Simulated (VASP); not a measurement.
# SbS2 (P1) in VASP: single point with PBE

Aim: the single point of SbS2 with PBE.

Everything below comes from runs of VASP 6.6.1. Logs are shortened: lines on timing, memory, paths and dates and some standing lists are left out, and cuts for length are marked.

## Step 1: The cell of the first run

The typed cell holds 6 atoms: a = 7.210 Å, b = 7.210 Å, c = 7.210 Å, α = 130.29°, β = 130.29°, γ = 72.95°.

## Step 2: Single point, PBE (atoms moved at random)

INCAR

```
SYSTEM = SbS2
PREC = Accurate
ENCUT = 520
EDIFF = 1E-6
ISMEAR = -1
SIGMA = 0.05
LREAL = .FALSE.
LASPH = .TRUE.
NELM = 60
ALGO = Fast
ISIF = 2
LWAVE = .FALSE.
LCHARG = .FALSE.
GGA = PE
NBANDS = 26
```

KPOINTS

```
regular mesh
0
G
  6 6 6
  0 0 0
```

POSCAR

```
SbS2
1.0
   -3.0307150000      3.0307150000      5.7975970000
    3.0307150000     -3.0307150000      5.7975970000
    3.0307150000      3.0307150000     -5.7975970000
Sb S
2 4
Direct
    0.0046460000     -0.0037850000      0.0014620000
    0.7555140000      0.2512660000      0.5115730000
    0.6486240000      0.1198730000      0.0211740000
    0.3690240000      0.3430950000      0.4595930000
    0.0981340000      0.6143100000      0.9639930000
    0.8705000000      0.8966280000      0.5138740000
```

Potentials or basis: VASP PAW PBE potentials, release 64 (Sb, S).

The run is started by

```bash
cat potpaw_PBE.64/Sb/POTCAR potpaw_PBE.64/S/POTCAR > POTCAR
mpirun -np 1 vasp_std > vasp.out
```

OUTCAR:

```text
SYSTEM = SbS2
   PREC = Accurate
   ENCUT = 520
   EDIFF = 1E-6
   ISMEAR = -1
   LREAL = .FALSE.
   LASPH = .TRUE.
   NELM = 60
   ISIF = 2
   GGA = PE

 ion  position               nearest neighbor table
   1  0.005  0.996  0.001-   4 2.45   5 2.51   3 2.52   6 2.56
   2  0.756  0.251  0.512-   5 2.43   6 2.45   4 2.50   3 2.56
   3  0.649  0.120  0.021-   1 2.52   2 2.56
   4  0.369  0.343  0.460-   1 2.45   2 2.50
   5  0.098  0.614  0.964-   2 2.43   1 2.51
   6  0.870  0.897  0.514-   2 2.45   1 2.56

  LATTYP: Found a body centered tetragonal cell.
 ALAT       =     6.0614300000
 C/A-ratio  =     1.9129469449

  Lattice vectors:

 A1 = (  -3.0307150000,   3.0307150000,   5.7975970000)
 A2 = (   3.0307150000,  -3.0307150000,   5.7975970000)
 A3 = (   3.0307150000,   3.0307150000,  -5.7975970000)

Analysis of symmetry for initial positions (statically):
=====================================================================
 Subroutine PRICEL returns:
 Original cell was already a primitive cell.

 Routine SETGRP: Setting up the symmetry group for a
 body centered tetragonal supercell.

 Subroutine GETGRP returns: Found  1 space group operations
 (whereof  1 operations were pure point group operations)
 out of a pool of 16 trial point group operations.

The static configuration has the point symmetry C_1 .

Analysis of symmetry for dynamics (positions and initial velocities):
=====================================================================
 Subroutine PRICEL returns:
 Original cell was already a primitive cell.

 Routine SETGRP: Setting up the symmetry group for a
 body centered tetragonal supercell.

 Subroutine GETGRP returns: Found  1 space group operations
 (whereof  1 operations were pure point group operations)
 out of a pool of 16 trial point group operations.

The dynamic configuration has the point symmetry C_1 .

 Subroutine INISYM returns: Found  1 space group operations
 (whereof  1 operations are pure point group operations),
 and found     1 'primitive' translations

----------------------------------------------------------------------------------------

                                     Primitive cell
[... 97 lines left out ...]
   ENCUT  =  520.0 eV  38.22 Ry    6.18 a.u.  13.41 13.41 13.41*2*pi/ulx,y,z
   NELM   =     60;   NELMIN=  2; NELMDL= -5     # of ELM steps
   EDIFF  = 0.1E-05   stopping-criterion for ELM
   LREAL  =      F    real-space projection
   EDIFFG = 0.1E-04   stopping-criterion for IOM
   NSW    =      0    number of steps for IOM
   IBRION =     -1    ionic relax: 0-MD 1-quasi-New 2-CG
   NFREE  =      0    steps in history (QN), initial steepest desc. (CG)
   ISIF   =      2    stress and relaxation
   ISYM   =      2    0-nonsym 1-usesym 2-fastsym
   POTIM  = 0.5000    time-step for ionic-motion
   TEBEG  =    0.0;   TEEND  =   0.0 temperature during run
   PSTRESS=    0.0 pullay stress
   NELECT =      34.0000    total number of electrons
   NUPDOWN=      -1.0000    fix difference up-down
   EMIN   =  10.00;   EMAX   =-10.00  energy-range for DOS
   EFERMI =   0.00;   METHOD = LEGACY
   ISMEAR =    -1;   SIGMA  =   0.05  broadening in eV -4-tet -1-fermi 0-gaus
   EFERMI_NEDOS =   21; number of points for ismear=-14 and -15
   IALGO  =     68    algorithm
   IMIX   =      4    mixing-type and parameters
     AMIX     =   0.40;   BMIX     =  1.00
     AMIX_MAG =   1.60;   BMIX_MAG =  1.00
  volume/ion in A,a.u.               =      35.50       239.58
  Fermi-wavevector in a.u.,A,eV,Ry     =   0.888045  1.678162 10.729884  0.788624
  Thomas-Fermi vector in A             =   2.009423
   LORBIT       =      0    0 simple, 1 ext, 2 COOP (PROOUT), +10 PAW based schemes
   GGA     = PE    functional components
   LHFCALC =     F    Hartree Fock is set to
   AEXX    =    0.0000 exact exchange contribution
   IVDW    =     0    specifies the selected vdW correction
   LEPSILON=     F    determine dielectric tensor
   LRPA    =     F    only Hartree local field effects (RPA)
 non-spin polarized calculation
 RMM-DIIS sequential band-by-band and
  energy-cutoff  :      520.00
  volume of cell :      213.01
 maximum number of plane-waves:      5762
 NGX is ok and might be reduce to    54
   NGX = 27   NGY = 27   NGZ = 27

 number of electron      34.0000000 magnetization

 Free energy of the ion-electron system (eV)
  ---------------------------------------------------
  ext. energy  EPLUGINS =         0.00000000
  ---------------------------------------------------
  free energy    TOTEN  =       -23.99419170 eV

  energy without entropy =      -23.95468840  energy(sigma->0) =      -23.97444005

 E-fermi :   1.9383     XC(G=0):  -7.3988

 val. band max:        1.9375951721   @ k =   0.5000   0.5000   0.1667
 cond. band min:       1.9387750095   @ k =  -0.3333   0.3333   0.5000
 fundamental gap:      0.0011798374
 Fermi energy:         1.9383026927

 k-point     1 :       0.0000    0.0000    0.0000
  band No.  band energies     occupation
      1     -12.2227      2.00000
      2     -10.6270      2.00000
      3     -10.5240      2.00000
      4     -10.3365      2.00000
      5      -8.4998      2.00000
      6      -5.1104      2.00000
[... 685 lines left out ...]
     25       7.7959      0.00000
     26       8.3652      0.00000

 [... further k-points ...]

------------------------ aborting loop because EDIFF is reached ----------------------------------------

  FORCE on cell =-STRESS in cart. coord.  units (eV):
  Direction    XX          YY          ZZ          XY          YZ          ZX
  --------------------------------------------------------------------------------------
  -------------------------------------------------------------------------------------
  Total        0.4708260      0.5589065      0.5962561      0.0855890      0.6603446      1.3740173
  in kB        3.5413819      4.2038915      4.4848220      0.6437694      4.9668724     10.3348592
  external PRESSURE =       4.0766985 kB  Pullay stress =       0.0000000 kB

 VOLUME and BASIS-vectors are now :
 -----------------------------------------------------------------------------
  energy-cutoff  :      520.00
  volume of cell :      213.01
      direct lattice vectors                 reciprocal lattice vectors
    -3.030715000  3.030715000  5.797597000     0.000000000  0.164977571  0.086242628
     3.030715000 -3.030715000  5.797597000     0.164977571  0.000000000  0.086242628
     3.030715000  3.030715000 -5.797597000     0.164977571  0.164977571  0.000000000

 POSITION                                       TOTAL-FORCE (eV/Angst)
 -----------------------------------------------------------------------------------
      3.00959     -3.00073      5.79411        -0.095011     -0.558122     -0.171135
      0.02220      3.07866      2.87101        -0.557843     -0.546523      0.163860
     -1.53832      1.66667      4.33268         0.316066      0.350441     -0.238368
      1.31431      1.47148      1.46404         0.294716      0.423969      0.290355
      4.48597      1.35721     -1.45838        -0.025676      0.359226     -0.050781
      1.63659      1.47822      7.26586         0.067747     -0.028990      0.006069
 -----------------------------------------------------------------------------------
    total drift:                               -0.000002      0.000002     -0.000019

  FREE ENERGIE OF THE ION-ELECTRON SYSTEM (eV)
  ---------------------------------------------------
  free  energy   TOTEN  =       -23.9941916983 eV

  energy  without entropy=      -23.9546884014  energy(sigma->0) =      -23.97444005
```

OSZICAR:

```text
N       E                     dE             d eps       ncg     rms          rms(c)
DAV:   1     0.195957274436E+03    0.19596E+03   -0.12335E+04  5824   0.103E+03
DAV:   2    -0.400589796073E+01   -0.19996E+03   -0.19227E+03  7818   0.183E+02
DAV:   3    -0.252699988656E+02   -0.21264E+02   -0.20994E+02  7666   0.660E+01
DAV:   4    -0.257026233041E+02   -0.43262E+00   -0.43184E+00  6928   0.112E+01
DAV:   5    -0.257126918709E+02   -0.10069E-01   -0.10066E-01  7394   0.179E+00    0.130E+01
RMM:   6    -0.240341897609E+02    0.16785E+01   -0.25017E+00  5915   0.539E+00    0.844E+00
RMM:   7    -0.240069462384E+02    0.27244E-01   -0.91202E-01  6263   0.348E+00    0.390E+00
RMM:   8    -0.240004137255E+02    0.65325E-02   -0.16005E-01  6239   0.184E+00    0.376E-01
RMM:   9    -0.239927623061E+02    0.76514E-02   -0.26206E-02  6775   0.841E-01    0.214E-01
RMM:  10    -0.239939893266E+02   -0.12270E-02   -0.84459E-03  7199   0.449E-01    0.133E-01
RMM:  11    -0.239941383273E+02   -0.14900E-03   -0.12372E-03  6937   0.208E-01    0.535E-02
RMM:  12    -0.239941776612E+02   -0.39334E-04   -0.33395E-04  7316   0.105E-01    0.356E-02
RMM:  13    -0.239941895059E+02   -0.11845E-04   -0.64704E-05  6962   0.452E-02    0.859E-03
RMM:  14    -0.239941913034E+02   -0.17976E-05   -0.19694E-05  7100   0.230E-02    0.420E-03
RMM:  15    -0.239941916983E+02   -0.39486E-06   -0.32976E-06  5297   0.942E-03
   1 F= -.23994192E+02 E0= -.23974440E+02  d E =-.395033E-01
```

stdout:

```text
POSCAR found type information on POSCAR SbS
 POSCAR found :  2 types and       6 ions
 scaLAPACK will be used
 LDA part: xc-table for (Slater+PW92), standard interpolation
 POSCAR, INCAR and KPOINTS ok, starting setup
 FFT: planning ... GRIDC
 FFT: planning ... GRID_SOFT
 FFT: planning ... GRID
 WAVECAR not read
 entering main loop
```

Wall time 15 min (1 thread of Oxide Virtual Turin-like, shared host); peak memory 0.69 GiB.

What came out:

```yaml
Free_energy: -23.9942 eV
Pressure: 0.4 GPa
Largest_force: 0.798 eV/Å
Band_gap_on_the_k_mesh: zero (bands 17 and 18 overlap by 0.13 eV)
```

Forces on the atoms (eV/Å):
```
Sb  -0.095 -0.558 -0.171
Sb  -0.558 -0.547  0.164
S    0.316  0.350 -0.238
S    0.295  0.424  0.290
S   -0.026  0.359 -0.051
S    0.068 -0.029  0.006
```

Stress tensor (GPa, compression positive):
```
0.35 0.06 1.03
0.06 0.42 0.50
1.03 0.50 0.45
```

Levels at points of the mesh, in eV from the Fermi level:
```csv
k point,band 15,band 16,band 17,band 18,band 19,band 20
"(0.00, 0.00, 0.00)",-1.56,-1.48,-0.47,1.01,1.75,1.81
"(0.50, 0.00, 0.00)",-1.73,-1.47,-0.07,0.33,1.44,2.73
"(0.00, 0.50, 0.00)",-1.64,-1.50,-0.07,0.37,1.39,2.76
"(0.00, 0.50, 0.50)",-1.77,-1.46,-0.08,0.39,1.56,2.53
"(0.50, 0.00, 0.50)",-1.77,-1.46,-0.07,0.40,1.61,2.56
"(0.50, 0.50, 0.00)",-1.52,-1.40,-0.20,-0.11,2.18,2.49
"(0.00, 0.00, 0.50)",-1.53,-1.45,-0.20,-0.13,2.29,2.33
"(0.50, 0.50, 0.50)",-1.48,-1.40,0.00,0.12,1.24,1.32
```

Caveat: the cell differs from its parent crystal (atoms moved at random); spin-orbit coupling is left out, which moves the levels of the heavy elements.
